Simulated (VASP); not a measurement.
# PbSe2 (R-3m) in VASP: a series of runs

The runs below take PbSe2 through single point, with PBE, PBE+D4.

Program: VASP 6.6.1. These are calculated values, not measurements. Logs are shortened: lines on timing, memory, paths and dates and some standing lists are left out, and cuts for length are marked.

### 1 The cell of the first run

Symmetry: R-3m, No. 166, trigonal system. The conventional cell has a = 4.030 Å, b = 4.030 Å, c = 17.141 Å, α = 90.00°, β = 90.00°, γ = 120.00°. Pb (site symmetry -3m) has 6 Se at 2.86 Å within 3.8 Å. Within 3.8 Å of Se (site symmetry 3m) lie 3 Pb at 2.86 Å and 3 Se at 3.33 Å.

### 2 Single point, PBE

Input file INCAR:

```
PREC = Accurate
ENCUT = 500
EDIFF = 1E-6
ISMEAR = 1
SIGMA = 0.001
LREAL = F
LASPH = T
NELM = 120
ALGO = Normal
ISIF = 2
LWAVE = F
LCHARG = T
GGA = PE
LELF = T
LVHAR = T
NBANDS = 20
GGA_COMPAT = F
```

Input file KPOINTS:

```
regular mesh
0
Gamma
  6 6 6
```

Input file POSCAR:

```
PbSe2
1.0
    2.0150468078      1.1633878169      5.7137171036
   -2.0150468078      1.1633878169      5.7137171036
    0.0000000000     -2.3267756338      5.7137171036
Pb Se
1 2
Direct
    0.0000000000      0.0000000000      0.0000000000
    0.2362761235      0.2362761235      0.2362761235
    0.7637238765      0.7637238765      0.7637238765
```

Potentials or basis: VASP PAW PBE potentials, release 64 (Pb_d, Se).

The run is started by

```bash
$ cat potpaw_PBE.64/Pb_d/POTCAR potpaw_PBE.64/Se/POTCAR > POTCAR
$ mpirun -np 1 vasp_std > vasp.out
```

OUTCAR:

```text
PREC = Accurate
   ENCUT = 500
   EDIFF = 1E-6
   ISMEAR = 1
   LREAL = F
   LASPH = T
   NELM = 120
   ISIF = 2
   GGA = PE

 ion  position               nearest neighbor table
   1  0.000  0.000  0.000-   3 2.86   2 2.86   3 2.86   3 2.86   2 2.86   2 2.86
   2  0.236  0.236  0.236-   1 2.86   1 2.86   1 2.86
   3  0.764  0.764  0.764-   1 2.86   1 2.86   1 2.86

  LATTYP: Found a trigonal (rhomboedric) cell.
 ALAT       =     6.1693150341
 COS(alpha) =     0.7866334291

  Lattice vectors:

 A1 = (   2.0150468078,   1.1633878169,   5.7137171036)
 A2 = (  -2.0150468078,   1.1633878169,   5.7137171036)
 A3 = (   0.0000000000,  -2.3267756338,   5.7137171036)

Analysis of symmetry for initial positions (statically):
=====================================================================
 Subroutine PRICEL returns:
 Original cell was already a primitive cell.

 Routine SETGRP: Setting up the symmetry group for a
 trigonal (rhombohedral) supercell.

 Subroutine GETGRP returns: Found 12 space group operations
 (whereof 12 operations were pure point group operations)
 out of a pool of 12 trial point group operations.

The static configuration has the point symmetry D_3d.

Analysis of symmetry for dynamics (positions and initial velocities):
=====================================================================
 Subroutine PRICEL returns:
 Original cell was already a primitive cell.

 Routine SETGRP: Setting up the symmetry group for a
 trigonal (rhombohedral) supercell.

 Subroutine GETGRP returns: Found 12 space group operations
 (whereof 12 operations were pure point group operations)
 out of a pool of 12 trial point group operations.

The dynamic configuration has the point symmetry D_3d.

 Subroutine INISYM returns: Found 12 space group operations
 (whereof 12 operations are pure point group operations),
 and found     1 'primitive' translations

----------------------------------------------------------------------------------------

                                     Primitive cell

  volume of cell :      80.3673

  direct lattice vectors                    reciprocal lattice vectors
     2.015046808  1.163387817  5.713717104     0.248133194  0.143259766  0.058339138
    -2.015046808  1.163387817  5.713717104    -0.248133194  0.143259766  0.058339138
     0.000000000 -2.326775634  5.713717104     0.000000000 -0.286519532  0.058339138

  length of vectors
     6.169315034  6.169315034  6.169315034     0.292398525  0.292398525  0.292398525

  position of ions in fractional coordinates (direct lattice)
     0.000000000  0.000000000  0.000000000
     0.236276123  0.236276123  0.236276123
     0.763723877  0.763723877  0.763723877

  ion indices of the primitive-cell ions
   primitive index   ion index
                 1           1
                 2           2
                 3           3

----------------------------------------------------------------------------------------

 KPOINTS: regular mesh

Automatic generation of k-mesh.
 Grid dimensions read from file:
 generate k-points for:    6    6    6

 Generating k-lattice:

  Cartesian coordinates                     Fractional coordinates (reciprocal lattice)
     0.041355532  0.023876628  0.009723190     0.166666667  0.000000000  0.000000000
    -0.041355532  0.023876628  0.009723190     0.000000000  0.166666667  0.000000000
     0.000000000 -0.047753255  0.009723190     0.000000000  0.000000000  0.166666667

  Length of vectors
     0.048733088  0.048733088  0.048733088

  Shift w.r.t. Gamma in fractional coordinates (k-lattice)
     0.000000000  0.000000000  0.000000000

 Subroutine IBZKPT returns following result:
 ===========================================

 Found     32 irreducible k-points:

 Following reciprocal coordinates:
            Coordinates               Weight
  0.000000  0.000000  0.000000      1.000000
  0.166667  0.000000  0.000000      6.000000
  0.333333  0.000000 -0.000000      6.000000
  0.500000  0.000000  0.000000      3.000000
  0.166667  0.166667  0.000000      6.000000
  0.333333  0.166667  0.000000     12.000000
[... 16 lines left out ...]
  0.500000  0.500000  0.166667      6.000000
 -0.333333  0.500000  0.166667     12.000000
 [... further k-points ...]
   k-points           NKPTS =     32   k-points in BZ     NKDIM =     32   number of bands    NBANDS=     20
   number of dos      NEDOS =    301   number of ions     NIONS =      3
   total plane-waves  NPLWV = 110592
   dimension x,y,z NGX =    48 NGY =   48 NGZ =   48
   dimension x,y,z NGXF=    96 NGYF=   96 NGZF=   96
   ions per type =               1   2
   NGX,Y,Z   is equivalent  to a cutoff of  12.93, 12.93, 12.93 a.u.
   NGXF,Y,Z  is equivalent  to a cutoff of  25.87, 25.87, 25.87 a.u.
 SYSTEM =  unknown system
   PREC   = accura    normal or accurate (medium, high low for compatibility)
   ISTART =      0    job   : 0-new  1-cont  2-samecut
   ICHARG =      2    charge: 1-file 2-atom 10-const
   ISPIN  =      1    spin polarized calculation?
   LNONCOLLINEAR =      F non collinear calculations
   LSORBIT =      F    spin-orbit coupling
   LASPH  =      T    aspherical Exc in radial PAW
   ENCUT  =  500.0 eV  36.75 Ry    6.06 a.u.  11.25 11.25 11.25*2*pi/ulx,y,z
   NELM   =    120;   NELMIN=  2; NELMDL= -5     # of ELM steps
   EDIFF  = 0.1E-05   stopping-criterion for ELM
   LREAL  =      F    real-space projection
   EDIFFG = 0.1E-04   stopping-criterion for IOM
   NSW    =      0    number of steps for IOM
   IBRION =     -1    ionic relax: 0-MD 1-quasi-New 2-CG
   NFREE  =      0    steps in history (QN), initial steepest desc. (CG)
   ISIF   =      2    stress and relaxation
   ISYM   =      2    0-nonsym 1-usesym 2-fastsym
   POTIM  = 0.5000    time-step for ionic-motion
   TEBEG  =    0.0;   TEEND  =   0.0 temperature during run
   PSTRESS=    0.0 pullay stress
   NELECT =      26.0000    total number of electrons
   NUPDOWN=      -1.0000    fix difference up-down
   EMIN   =  10.00;   EMAX   =-10.00  energy-range for DOS
   EFERMI =   0.00;   METHOD = LEGACY
   ISMEAR =     1;   SIGMA  =   0.00  broadening in eV -4-tet -1-fermi 0-gaus
   EFERMI_NEDOS =   21; number of points for ismear=-14 and -15
   IALGO  =     38    algorithm
   IMIX   =      4    mixing-type and parameters
     AMIX     =   0.40;   BMIX     =  1.00
     AMIX_MAG =   1.60;   BMIX_MAG =  1.00
  volume/ion in A,a.u.               =      26.79       180.78
  Fermi-wavevector in a.u.,A,eV,Ry     =   1.123844  2.123757 17.184506  1.263026
  Thomas-Fermi vector in A             =   2.260513
   LORBIT       =      0    0 simple, 1 ext, 2 COOP (PROOUT), +10 PAW based schemes
   GGA     = PE    functional components
   LHFCALC =     F    Hartree Fock is set to
   AEXX    =    0.0000 exact exchange contribution
   IVDW    =     0    specifies the selected vdW correction
   LEPSILON=     F    determine dielectric tensor
   LRPA    =     F    only Hartree local field effects (RPA)
 non-spin polarized calculation
 Methfessel and Paxton  Order N= 1 SIGMA  =   0.00
  energy-cutoff  :      500.00
  volume of cell :       80.37
 maximum number of plane-waves:      2061
 NGX is ok and might be reduce to    48
   NGX = 23   NGY = 23   NGZ = 23

 number of electron      26.0000001 magnetization

 Free energy of the ion-electron system (eV)
  ---------------------------------------------------
  ext. energy  EPLUGINS =         0.00000000
  ---------------------------------------------------
  free energy    TOTEN  =       -10.66156641 eV

  energy without entropy =      -10.66156313  energy(sigma->0) =      -10.66156532

 E-fermi :   4.1644     XC(G=0):  -9.5674

 val. band max:        4.1637945785   @ k =  -0.1667   0.3333   0.1667
 cond. band min:       4.2164752726   @ k =  -0.3333   0.5000   0.1667
 fundamental gap:      0.0526806941
 Fermi energy:         4.1643871793

 k-point     1 :       0.0000    0.0000    0.0000
  band No.  band energies     occupation
      1     -12.3903      2.00000
      2     -12.3903      2.00000
      3     -12.3471      2.00000
      4     -12.3145      2.00000
      5     -12.3145      2.00000
      6      -9.6277      2.00000
[... 12 lines left out ...]
     19      12.2623      0.00000
     20      12.2623      0.00000

 k-point     2 :       0.1667    0.0000    0.0000
  band No.  band energies     occupation
      1     -12.4251      2.00000
      2     -12.3761      2.00000
      3     -12.3366      2.00000
      4     -12.3237      2.00000
      5     -12.3118      2.00000
      6      -9.3832      2.00000
[... 12 lines left out ...]
     19      12.7563      0.00000
     20      12.8241      0.00000

 k-point     3 :       0.3333    0.0000   -0.0000
  band No.  band energies     occupation
      1     -12.5027      2.00000
      2     -12.3611      2.00000
      3     -12.3483      2.00000
      4     -12.3012      2.00000
      5     -12.2925      2.00000
      6      -8.7030      2.00000
[... 12 lines left out ...]
     19      12.9084      0.00000
     20      14.0792      0.00000

 k-point     4 :       0.5000    0.0000    0.0000
  band No.  band energies     occupation
      1     -12.5421      2.00000
      2     -12.3598      2.00000
      3     -12.3558      2.00000
      4     -12.2873      2.00000
      5     -12.2765      2.00000
      6      -7.9025      2.00000
[... 12 lines left out ...]
     19      13.8053      0.00000
     20      14.1830      0.00000

 k-point     5 :       0.1667    0.1667    0.0000
  band No.  band energies     occupation
      1     -12.4251      2.00000
      2     -12.3760      2.00000
      3     -12.3357      2.00000
      4     -12.3243      2.00000
      5     -12.3117      2.00000
      6      -9.3587      2.00000
[... 12 lines left out ...]
     19      12.6279      0.00000
     20      13.0423      0.00000
[... 353 lines left out ...]
      6      -7.9092      2.00000
[... 12 lines left out ...]
     19      12.7552      0.00000
     20      14.0593      0.00000

 k-point    22 :      -0.1667    0.3333    0.1667
  band No.  band energies     occupation
      1     -12.5077      2.00000
      2     -12.3899      2.00000
      3     -12.3403      2.00000
      4     -12.3003      2.00000
      5     -12.2834      2.00000
      6      -8.2567      2.00000
[... 12 lines left out ...]
     19      12.8525      0.00000
     20      13.5188      0.00000

 k-point    23 :       0.5000    0.5000    0.1667
  band No.  band energies     occupation
      1     -12.5034      2.00000
      2     -12.3603      2.00000
      3     -12.3477      2.00000
      4     -12.3001      2.00000
      5     -12.2925      2.00000
      6      -8.4544      2.00000
[... 12 lines left out ...]
     19      12.6047      0.00000
     20      13.7592      0.00000

 k-point    24 :      -0.3333    0.5000    0.1667
  band No.  band energies     occupation
      1     -12.5094      2.00000
      2     -12.3895      2.00000
      3     -12.3403      2.00000
      4     -12.3001      2.00000
      5     -12.2826      2.00000
      6      -8.0339      2.00000
[... 12 lines left out ...]
     19      12.8455      0.00000
     20      14.4052      0.00000

 [... further k-points ...]

------------------------ aborting loop because EDIFF is reached ----------------------------------------

  FORCE on cell =-STRESS in cart. coord.  units (eV):
  Direction    XX          YY          ZZ          XY          YZ          ZX
  --------------------------------------------------------------------------------------
  -------------------------------------------------------------------------------------
  Total        1.3580334      1.3580334      1.1570311     -0.0000000      0.0000000      0.0000000
  in kB       27.0733131     27.0733131     23.0661968     -0.0000000      0.0000000      0.0000000
  external PRESSURE =      25.7376077 kB  Pullay stress =       0.0000000 kB

 VOLUME and BASIS-vectors are now :
 -----------------------------------------------------------------------------
  energy-cutoff  :      500.00
  volume of cell :       80.37
      direct lattice vectors                 reciprocal lattice vectors
     2.015046808  1.163387817  5.713717104     0.248133194  0.143259766  0.058339138
    -2.015046808  1.163387817  5.713717104    -0.248133194  0.143259766  0.058339138
     0.000000000 -2.326775634  5.713717104     0.000000000 -0.286519532  0.058339138

 POSITION                                       TOTAL-FORCE (eV/Angst)
 -----------------------------------------------------------------------------------
      0.00000      0.00000      0.00000         0.000000      0.000000      0.000000
      0.00000      0.00000      4.05004         0.000000     -0.000000     -0.300051
      0.00000      0.00000     13.09111         0.000000      0.000000      0.300051
 -----------------------------------------------------------------------------------
    total drift:                               -0.000000     -0.000000     -0.000000

  FREE ENERGIE OF THE ION-ELECTRON SYSTEM (eV)
  ---------------------------------------------------
  free  energy   TOTEN  =       -10.6615664095 eV

  energy  without entropy=      -10.6615631262  energy(sigma->0) =      -10.66156532
```

Wall time 79 s (1 thread of Intel Xeon 8481C, shared host); peak memory 0.33 GiB.

Results:

* Free energy: -10.6616 eV
* Pressure: 2.6 GPa
* Largest force: 0.300 eV/Å
* Band gap on the k mesh: zero (bands 13 and 14 overlap by 0.63 eV)

Forces on the atoms (eV/Å):
```
Pb   0.000  0.000  0.000
Se   0.000  0.000 -0.300
Se   0.000  0.000  0.300
```

Stress tensor (GPa, compression positive):
```
2.71 0.00 0.00
0.00 2.71 0.00
0.00 0.00 2.31
```

Caveat: semilocal functionals underestimate gaps, and a narrow one can read as zero; spin-orbit coupling is left out, which moves the levels of the heavy elements.

### 3 Single point, PBE+D4

INCAR, as its differences from that of step 2:

```diff
@@ -3,4 +3,4 @@
 EDIFF = 1E-6
-ISMEAR = 1
-SIGMA = 0.001
+ISMEAR = -1
+SIGMA = 0.02
 LREAL = F
@@ -13,2 +13,3 @@
 GGA = PE
+IVDW = 13
 LELF = T
```

Input file KPOINTS:

```
Automatic mesh
0
Gamma
  6 6 6
```

POSCAR is that of step 2.

Potentials or basis: VASP PAW PBE potentials, release 64 (Pb_d, Se).

The run is started by

```bash
$ cat potpaw_PBE.64/Pb_d/POTCAR potpaw_PBE.64/Se/POTCAR > POTCAR
$ mpirun -np 1 vasp_std > vasp.out
```

It took 82 s on 1 thread of Intel Xeon (Emerald Rapids), shared host; peak memory 0.33 GiB.

The run converged. Its results:

```yaml
Free_energy: -11.8737 eV
Pressure: 0.2 GPa
Largest_force: 0.325 eV/Å
Band_gap_on_the_k_mesh: zero (bands 13 and 14 overlap by 0.63 eV)
Dispersion_energy_per_atom: -0.404 eV
```

Forces in eV/Å, atoms in the order of the input:
```
Pb   0.000  0.000  0.000
Se   0.000  0.000 -0.325
Se   0.000  0.000  0.325
```

Stress tensor (GPa, compression positive):
```
0.34 0.00 0.00
0.00 0.34 0.00
0.00 0.00 0.03
```

Levels at points of the mesh, in eV from the Fermi level:
| k point | band 9 | band 10 | band 11 | band 12 | band 13 | band 14 | band 15 | band 16 | band 17 | band 18 |
| --- | --- | --- | --- | --- | --- | --- | --- | --- | --- | --- |
| (0.00, 0.00, 0.00) | -0.85 | -0.85 | -0.69 | -0.66 | -0.66 | -0.29 | 2.94 | 3.99 | 3.99 | 7.84 |
| (0.50, 0.00, 0.00) | -4.07 | -2.88 | -2.15 | -1.99 | -1.37 | 0.73 | 3.47 | 5.78 | 5.80 | 7.13 |
| (0.50, 0.50, 0.00) | -4.69 | -2.70 | -1.62 | -1.24 | -0.09 | 0.17 | 3.03 | 4.40 | 5.18 | 5.78 |
| (0.50, 0.50, 0.50) | -2.43 | -1.30 | -1.30 | -0.21 | -0.21 | 1.86 | 2.74 | 4.33 | 4.33 | 6.42 |

Caveat: semilocal functionals underestimate gaps, and a narrow one can read as zero; spin-orbit coupling is left out, which moves the levels of the heavy elements.

The gap in the log of VASP goes by the Fermi energy; the results here count the filled bands.